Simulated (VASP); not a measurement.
# EuO (Fm-3m) in VASP: a series of runs

Runs on EuO. Level: PBE+U. Tasks: single point.

Program: VASP 6.6.1. These are calculated values, not measurements. Logs are shortened: lines on timing, memory, paths and dates and some standing lists are left out, and cuts for length are marked.

### Step 1. The cell of the first run

It takes space group Fm-3m (No. 225, cubic). The conventional cell has a = 5.176 Å, b = 5.176 Å, c = 5.176 Å, α = 90.00°, β = 90.00°, γ = 90.00°. Eu (site symmetry m-3m) has 6 O at 2.59 Å within 3.4 Å. O (site symmetry m-3m) has 6 Eu at 2.59 Å within 3.4 Å.

### Step 2. Single point, PBE+U, collinear spin, ferromagnetic start

The input, INCAR:

```
PREC     = Accurate       # precision mode
ENCUT    = 600            # plane-wave cutoff, eV
EDIFF    = 1E-6           # SCF threshold, eV
ISMEAR   = 0              # smearing method
SIGMA    = 0.05           # smearing width, eV
LREAL    = False          # projectors in reciprocal space
LASPH    = True           # aspherical terms in the spheres
NELM     = 200            # most SCF steps
ALGO     = Normal         # electronic algorithm
ISIF     = 2              # what is computed and relaxed
LWAVE    = False          # write WAVECAR
LCHARG   = False          # write CHGCAR
ISPIN    = 2              # spin polarisation
MAGMOM   = 7.44 0         # initial moments
LORBIT   = 11             # projections on sites
LMAXMIX  = 6              # l up to which the mixer works
LDAU     = True           # DFT+U
LDAUTYPE = 2            
LDAUL    = 3 -1           # shell
LDAUU    = 6 0            # U, eV
LDAUJ    = 0 0          
LDAUPRINT= 1            
GGA      = PE             # functional
ISYM     = 0            
NBANDS   = 22             # bands
GGA_COMPAT= False
```

The input, KPOINTS:

```
regular mesh
0
Gamma
  4 4 6
```

The input, POSCAR:

```
EuO
1.0
    3.6598011195      0.0000000000      0.0000000000
    0.0000000000      3.6598011195      0.0000000000
    1.8299005597      1.8299005597      2.5878701894
Eu O
1 1
Direct
    0.5000000000      0.5000000000      0.0000000000
    0.0000000000      0.0000000000      0.0000000000
```

Potentials or basis: VASP PAW PBE potentials, release 64 (Eu, O).

Launch:

```bash
> cat potpaw_PBE.64/Eu/POTCAR potpaw_PBE.64/O/POTCAR > POTCAR
> mpirun -np 1 vasp_std > vasp.out
```

OUTCAR:

```text
PREC = Accurate
   ENCUT = 600
   EDIFF = 1E-6
   ISMEAR = 0
   LREAL = False
   LASPH = True
   NELM = 200
   ISIF = 2
   ISPIN = 2
   LORBIT = 11
   GGA = PE
   ISYM = 0

 ion  position               nearest neighbor table
   1  0.500  0.500  0.000-   2 2.59   2 2.59   2 2.59   2 2.59   2 2.59   2 2.59
   2  0.000  0.000  0.000-   1 2.59   1 2.59   1 2.59   1 2.59   1 2.59   1 2.59

IMPORTANT INFORMATION: All symmetrisations will be switched off!
NOSYMM: (Re-)initialisation of all symmetry stuff for point group C_1.

----------------------------------------------------------------------------------------

                                     Primitive cell

  volume of cell :      34.6623

  direct lattice vectors                    reciprocal lattice vectors
     3.659801119  0.000000000  0.000000000     0.273238891  0.000000000 -0.193209073
     0.000000000  3.659801119  0.000000000     0.000000000  0.273238891 -0.193209073
     1.829900560  1.829900560  2.587870189     0.000000000  0.000000000  0.386418146

  length of vectors
     3.659801119  3.659801119  3.659801119     0.334647931  0.334647931  0.386418146

  position of ions in fractional coordinates (direct lattice)
     0.500000000  0.500000000  0.000000000
     0.000000000  0.000000000  0.000000000

  ion indices of the primitive-cell ions
   primitive index   ion index
                 1           1
                 2           2

----------------------------------------------------------------------------------------

 KPOINTS: regular mesh

Automatic generation of k-mesh.
 Grid dimensions read from file:
 generate k-points for:    4    4    6

 Generating k-lattice:

  Cartesian coordinates                     Fractional coordinates (reciprocal lattice)
     0.068309723  0.000000000 -0.048302268     0.250000000  0.000000000  0.000000000
     0.000000000  0.068309723 -0.048302268     0.000000000  0.250000000  0.000000000
     0.000000000  0.000000000  0.064403024     0.000000000  0.000000000  0.166666667

  Length of vectors
     0.083661983  0.083661983  0.064403024

  Shift w.r.t. Gamma in fractional coordinates (k-lattice)
     0.000000000  0.000000000  0.000000000

 -----------------------------------------------------------------------------
|                                                                             |
|           W    W    AA    RRRRR   N    N  II  N    N   GGGG   !!!           |
|           W    W   A  A   R    R  NN   N  II  NN   N  G    G  !!!           |
|           W    W  A    A  R    R  N N  N  II  N N  N  G       !!!           |
|           W WW W  AAAAAA  RRRRR   N  N N  II  N  N N  G  GGG   !            |
|           WW  WW  A    A  R   R   N   NN  II  N   NN  G    G                |
|           W    W  A    A  R    R  N    N  II  N    N   GGGG   !!!           |
|                                                                             |
|     Your reciprocal lattice and k-lattice belong to different lattice       |
|     classes:                                                                |
|                                                                             |
|        The reciprocal lattice is body-centered cubic,                       |
|        whereas your k-lattice is base-centered monoclinic.                  |
[... 102 lines left out ...]

 onsite density matrix

spin component  1

  0.9752  0.0000  0.0012 -0.0001 -0.0001 -0.0000 -0.0001
  0.0000  0.9760 -0.0001 -0.0000 -0.0001 -0.0000 -0.0000
  0.0012 -0.0001  0.9752  0.0002  0.0002  0.0000  0.0001
 -0.0001 -0.0000  0.0002  0.9728  0.0002  0.0000  0.0001
 -0.0001 -0.0001  0.0002  0.0002  0.9752 -0.0000 -0.0012
 -0.0000 -0.0000  0.0000  0.0000 -0.0000  0.9640 -0.0000
 -0.0001 -0.0000  0.0001  0.0001 -0.0012 -0.0000  0.9752

spin component  2

  0.0031  0.0000 -0.0015 -0.0000 -0.0000 -0.0000 -0.0000
  0.0000  0.0012 -0.0000 -0.0000 -0.0000 -0.0000 -0.0000
 -0.0015 -0.0000  0.0024  0.0000  0.0000 -0.0000  0.0000
 -0.0000 -0.0000  0.0000  0.0042  0.0000  0.0000  0.0000
 -0.0000 -0.0000  0.0000  0.0000  0.0024  0.0000  0.0015
 -0.0000 -0.0000 -0.0000  0.0000  0.0000  0.0000 -0.0000
 -0.0000 -0.0000  0.0000  0.0000  0.0015 -0.0000  0.0031

 occupancies and eigenvectors

  o =  0.0000  v =  0.0000  0.0000  0.0000  0.0000  0.0000  0.0000  0.0000 -0.0000 -0.0000 -0.0000  0.0000  0.0000 -1.0000 -0.0000      0.0000  0.0000  0.0000  0.0000  0.0000  0.0000  0.0000  0.0000  0.0000  0.0000  0.0000  0.0000  0.0000  0.0000
  o =  0.0012  v =  0.0000  0.0000  0.0000  0.0000  0.0000  0.0000  0.0000 -0.0161 -0.9993 -0.0209 -0.0002 -0.0208  0.0000  0.0160      0.0000  0.0000  0.0000  0.0000  0.0000  0.0000  0.0000  0.0000  0.0000  0.0000  0.0000  0.0000  0.0000  0.0000
  o =  0.0012  v =  0.0000  0.0000  0.0000  0.0000  0.0000  0.0000  0.0000 -0.4417  0.0009 -0.5713  0.0000  0.5473  0.0001 -0.4232      0.0000  0.0000  0.0000  0.0000  0.0000  0.0000  0.0000  0.0000  0.0000  0.0000  0.0000  0.0000  0.0000  0.0000
  o =  0.0012  v =  0.0000  0.0000  0.0000  0.0000  0.0000  0.0000  0.0000  0.4229 -0.0372  0.5468 -0.0003  0.5708  0.0000 -0.4415      0.0000  0.0000  0.0000  0.0000  0.0000  0.0000  0.0000  0.0000  0.0000  0.0000  0.0000  0.0000  0.0000  0.0000
  o =  0.0042  v =  0.0000  0.0000  0.0000  0.0000  0.0000  0.0000  0.0000  0.1103 -0.0002 -0.0851  0.9769 -0.0991  0.0000 -0.1284      0.0000  0.0000  0.0000  0.0000  0.0000  0.0000  0.0000  0.0000  0.0000  0.0000  0.0000  0.0000  0.0000  0.0000
  o =  0.0043  v =  0.0000  0.0000  0.0000  0.0000  0.0000  0.0000  0.0000 -0.5605  0.0000  0.4334 -0.0161 -0.4316 -0.0000 -0.5582      0.0000  0.0000  0.0000  0.0000  0.0000  0.0000  0.0000  0.0000  0.0000  0.0000  0.0000  0.0000  0.0000  0.0000
  o =  0.0043  v =  0.0000  0.0000  0.0000  0.0000  0.0000  0.0000  0.0000  0.5472  0.0001 -0.4233 -0.2133 -0.4221  0.0000 -0.5456      0.0000  0.0000  0.0000  0.0000  0.0000  0.0000  0.0000  0.0000  0.0000  0.0000  0.0000  0.0000  0.0000  0.0000
  o =  0.9640  v =  0.0007  0.0000 -0.0028 -0.0000  0.0028  1.0000  0.0007  0.0000  0.0000  0.0000  0.0000  0.0000  0.0000  0.0000      0.0000  0.0000  0.0000  0.0000  0.0000  0.0000  0.0000  0.0000  0.0000  0.0000  0.0000  0.0000  0.0000  0.0000
  o =  0.9727  v = -0.0650  0.0038  0.0846 -0.9885  0.0849 -0.0000  0.0653  0.0000  0.0000  0.0000  0.0000  0.0000  0.0000  0.0000      0.0000  0.0000  0.0000  0.0000  0.0000  0.0000  0.0000  0.0000  0.0000  0.0000  0.0000  0.0000  0.0000  0.0000
  o =  0.9738  v = -0.4870  0.0000  0.5127 -0.0003 -0.5126  0.0035 -0.4870  0.0000  0.0000  0.0000  0.0000  0.0000  0.0000  0.0000      0.0000  0.0000  0.0000  0.0000  0.0000  0.0000  0.0000  0.0000  0.0000  0.0000  0.0000  0.0000  0.0000  0.0000
  o =  0.9742  v =  0.5102 -0.0536 -0.4766 -0.1492 -0.4766 -0.0000 -0.5102  0.0000  0.0000  0.0000  0.0000  0.0000  0.0000  0.0000      0.0000  0.0000  0.0000  0.0000  0.0000  0.0000  0.0000  0.0000  0.0000  0.0000  0.0000  0.0000  0.0000  0.0000
  o =  0.9760  v = -0.0849 -0.9915 -0.0354  0.0013 -0.0354  0.0000  0.0849  0.0000  0.0000  0.0000  0.0000  0.0000  0.0000  0.0000      0.0000  0.0000  0.0000  0.0000  0.0000  0.0000  0.0000  0.0000  0.0000  0.0000  0.0000  0.0000  0.0000  0.0000
  o =  0.9764  v =  0.5126  0.0000  0.4870  0.0000 -0.4871  0.0020  0.5127  0.0000  0.0000  0.0000  0.0000  0.0000  0.0000  0.0000      0.0000  0.0000  0.0000  0.0000  0.0000  0.0000  0.0000  0.0000  0.0000  0.0000  0.0000  0.0000  0.0000  0.0000
  o =  0.9765  v =  0.4778 -0.1185  0.5143  0.0248  0.5142  0.0000 -0.4777  0.0000  0.0000  0.0000  0.0000  0.0000  0.0000  0.0000      0.0000  0.0000  0.0000  0.0000  0.0000  0.0000  0.0000  0.0000  0.0000  0.0000  0.0000  0.0000  0.0000  0.0000

 number of electron      22.9999998 magnetization       7.0000042

 Free energy of the ion-electron system (eV)
  ---------------------------------------------------
  ext. energy  EPLUGINS =         0.00000000
  ---------------------------------------------------
  free energy    TOTEN  =       -21.12845516 eV

  energy without entropy =      -21.12782727  energy(sigma->0) =      -21.12814122

 E-fermi :   3.5546     XC(G=0): -10.6548

 val. band max:        3.5291046870   @ k =   0.0000   0.0000   0.0000
 cond. band min:       3.5825451568   @ k =   0.5000   0.5000   0.5000
 fundamental gap:      0.0534404698
 Fermi energy:         3.5546090559

 spin component 1

 k-point     1 :       0.0000    0.0000    0.0000
  band No.  band energies     occupation
      1     -36.1402      1.00000
      2     -14.7339      1.00000
      3     -14.7331      1.00000
      4     -14.7329      1.00000
      5     -14.0141      1.00000
      6       0.5990      1.00000
[... 1193 lines left out ...]
     21      13.7605      0.00000
     22      18.1437      0.00000

 [... further k-points ...]

------------------------ aborting loop because EDIFF is reached ----------------------------------------

  FORCE on cell =-STRESS in cart. coord.  units (eV):
  Direction    XX          YY          ZZ          XY          YZ          ZX
  --------------------------------------------------------------------------------------
  -------------------------------------------------------------------------------------
  Total       -0.0560745     -0.0560164     -0.0740798      0.0021097     -0.0002901     -0.0002875
  in kB       -2.5919003     -2.5892182     -3.4241492      0.0975145     -0.0134074     -0.0132875
  external PRESSURE =      -2.8684226 kB  Pullay stress =       0.0000000 kB

 VOLUME and BASIS-vectors are now :
 -----------------------------------------------------------------------------
  energy-cutoff  :      600.00
  volume of cell :       34.66
      direct lattice vectors                 reciprocal lattice vectors
     3.659801119  0.000000000  0.000000000     0.273238891  0.000000000 -0.193209073
     0.000000000  3.659801119  0.000000000     0.000000000  0.273238891 -0.193209073
     1.829900560  1.829900560  2.587870189     0.000000000  0.000000000  0.386418146

 POSITION                                       TOTAL-FORCE (eV/Angst)
 -----------------------------------------------------------------------------------
      1.82990      1.82990      0.00000         0.000008     -0.000003      0.000000
      0.00000      0.00000      0.00000        -0.000008      0.000003     -0.000000
 -----------------------------------------------------------------------------------
    total drift:                               -0.000002     -0.000001      0.000006

  FREE ENERGIE OF THE ION-ELECTRON SYSTEM (eV)
  ---------------------------------------------------
  free  energy   TOTEN  =       -21.1284551601 eV

  energy  without entropy=      -21.1278272705  energy(sigma->0) =      -21.12814122

 total charge

# of ion       s       p       d       f       tot
--------------------------------------------------
    1        2.032   5.800   0.291   6.822  14.945
    2        1.551   3.402   0.000   0.000   4.953
--------------------------------------------------
tot          3.582   9.203   0.291   6.822  19.898

 magnetization (x)

# of ion       s       p       d       f       tot
--------------------------------------------------
    1       -0.015  -0.114   0.066   6.790   6.728
    2       -0.005  -0.086   0.000   0.000  -0.090
--------------------------------------------------
tot         -0.019  -0.199   0.066   6.790   6.638
```

It took 2.9 min on 1 thread of Oxide Virtual Turin-like, shared host; peak memory 0.22 GiB.

What came out:

| Property | Result |
| --- | --- |
| Free energy | -21.1285 eV |
| Pressure | -0.3 GPa |
| Band gap on the k mesh | 0.05 eV (least direct gap 0.22 eV) |
| Net moment | 7.00 μB per cell |
| Site moments | Eu +6.73; O -0.09 μB |
| Valence electrons inside the program's atomic spheres | Eu 14.95; O 4.95 |

Levels at points of the mesh, in eV from the valence-band top:
Spin up:
| k point | band 12 | band 13 | band 14 | band 15 | band 16 | band 17 | band 18 | band 19 |
| --- | --- | --- | --- | --- | --- | --- | --- | --- |
| (0.00, 0.00, 0.00) | -0.49 | -0.01 | 0.00 | 0.00 | 0.84 | 2.96 | 2.96 | 2.96 |
| (0.50, 0.00, 0.00) | -0.52 | -0.52 | -0.49 | -0.48 | 3.50 | 5.63 | 5.64 | 5.91 |
| (0.00, 0.50, 0.00) | -0.52 | -0.52 | -0.49 | -0.48 | 3.50 | 5.63 | 5.64 | 5.91 |
| (0.50, 0.50, 0.00) | -0.60 | -0.49 | -0.17 | -0.17 | 0.05 | 4.60 | 7.01 | 7.74 |
| (0.00, 0.00, 0.50) | -0.60 | -0.49 | -0.17 | -0.17 | 0.06 | 4.60 | 7.01 | 7.73 |
| (0.50, 0.00, 0.50) | -0.52 | -0.52 | -0.49 | -0.48 | 3.50 | 5.63 | 5.64 | 5.91 |
| (0.00, 0.50, 0.50) | -0.52 | -0.52 | -0.49 | -0.48 | 3.50 | 5.63 | 5.64 | 5.91 |
| (0.50, 0.50, 0.50) | -0.60 | -0.49 | -0.17 | -0.17 | 0.05 | 4.60 | 7.01 | 7.74 |
Spin down:
```tsv
k point	band 4	band 5	band 6	band 7	band 8	band 9	band 10	band 11	band 12	band 13
(0.00, 0.00, 0.00)	-15.94	-15.94	-2.55	-2.55	-2.55	1.61	3.91	3.91	3.91	6.24
(0.50, 0.00, 0.00)	-16.04	-14.99	-4.61	-3.67	-3.66	4.13	6.31	6.66	6.66	9.13
(0.00, 0.50, 0.00)	-16.04	-14.99	-4.61	-3.67	-3.66	4.13	6.31	6.66	6.66	9.13
(0.50, 0.50, 0.00)	-16.37	-16.37	-2.66	-2.53	-2.53	0.90	5.47	7.77	8.24	9.30
(0.00, 0.00, 0.50)	-16.37	-16.37	-2.66	-2.53	-2.53	0.90	5.47	7.77	8.24	9.30
(0.50, 0.00, 0.50)	-16.04	-14.99	-4.61	-3.67	-3.66	4.13	6.31	6.66	6.66	9.13
(0.00, 0.50, 0.50)	-16.04	-14.99	-4.61	-3.67	-3.66	4.13	6.31	6.66	6.66	9.13
(0.50, 0.50, 0.50)	-16.37	-16.37	-2.66	-2.53	-2.53	0.90	5.47	7.77	8.24	9.30
```

Eigenvalues of the final occupation matrices:
```
    site  spin  trace                         eigenvalues
site 1 f     1   6.81  0.96 0.97 0.97 0.97 0.98 0.98 0.98
site 1 f     2   0.02  0.00 0.00 0.00 0.00 0.00 0.00 0.00
```

Caveat: the k points lie up to 0.44 Å⁻¹ apart; spin-orbit coupling is left out, which moves the levels of the heavy elements; a cell with one magnetic atom can't hold antiferromagnetic order, which such compounds often take. The state reached can hang on the start; a lower one may exist.

### Step 3. Single point, PBE+U, collinear spin, ferromagnetic start

The input, INCAR:

```
SYSTEM = EuO
  ALGO = Normal
  EDIFF = 1E-6
  ENCUT = 600
  GGA = PE
  GGA_COMPAT = .False.
  ISIF = 2
  ISMEAR = 0
  ISPIN = 2
  ISYM = 0
  LASPH = .True.
  LCHARG = .False.
  LDAU = .True.
  LDAUJ = 0 0
  LDAUL = 3 -1
  LDAUPRINT = 1
  LDAUTYPE = 2
  LDAUU = 6 0
  LMAXMIX = 6
  LORBIT = 11
  LREAL = .False.
  LWAVE = .False.
  MAGMOM = 7.44 0
  NBANDS = 22
  NELM = 200
  PREC = Accurate
  SIGMA = 0.05
```

The input, KPOINTS:

```
k-points
0
Gamma
  7 7 10
  0 0 0
```

POSCAR is that of step 2.

Potentials or basis: VASP PAW PBE potentials, release 64 (Eu, O).

Launch:

```bash
> cat potpaw_PBE.64/Eu/POTCAR potpaw_PBE.64/O/POTCAR > POTCAR
> mpirun -np 1 vasp_std > vasp.out
```

Wall time 9.8 min (1 thread of Oxide Virtual Turin-like, shared host); peak memory 0.47 GiB.

It converged, with:

```
Free energy                                           : -21.1354 eV
Pressure                                              : -0.4 GPa
Band gap on the k mesh                                : 0.06 eV (least direct gap 0.23 eV)
Net moment                                            : 7.00 μB per cell
Site moments                                          : Eu +6.73; O -0.09 μB
Valence electrons inside the program's atomic spheres : Eu 14.94; O 4.95
```

Levels at points of the mesh, in eV from the valence-band top:
Spin up:
```
           k point  band 11  band 12  band 13  band 14  band 15  band 16  band 17  band 18  band 19  band 20
(0.00, 0.00, 0.00)    -0.48    -0.48     0.00     0.00     0.00     0.85     2.97     2.97     2.97     5.17
(0.00, 0.00, 0.50)    -0.59    -0.59    -0.48    -0.17    -0.17     0.06     4.61     7.02     7.74     7.90
```
Spin down:
| k point | band 6 | band 7 | band 8 | band 9 | band 10 | band 11 |
| --- | --- | --- | --- | --- | --- | --- |
| (0.00, 0.00, 0.00) | -2.55 | -2.55 | -2.55 | 1.62 | 3.92 | 3.92 |
| (0.00, 0.00, 0.50) | -2.66 | -2.53 | -2.53 | 0.91 | 5.48 | 7.78 |

Eigenvalues of the final occupation matrices:
```
    site  spin  trace                         eigenvalues
site 1 f     1   6.81  0.96 0.97 0.97 0.97 0.98 0.98 0.98
site 1 f     2   0.02  0.00 0.00 0.00 0.00 0.00 0.00 0.00
```

Caveat: spin-orbit coupling is left out, which moves the levels of the heavy elements; a cell with one magnetic atom can't hold antiferromagnetic order, which such compounds often take.
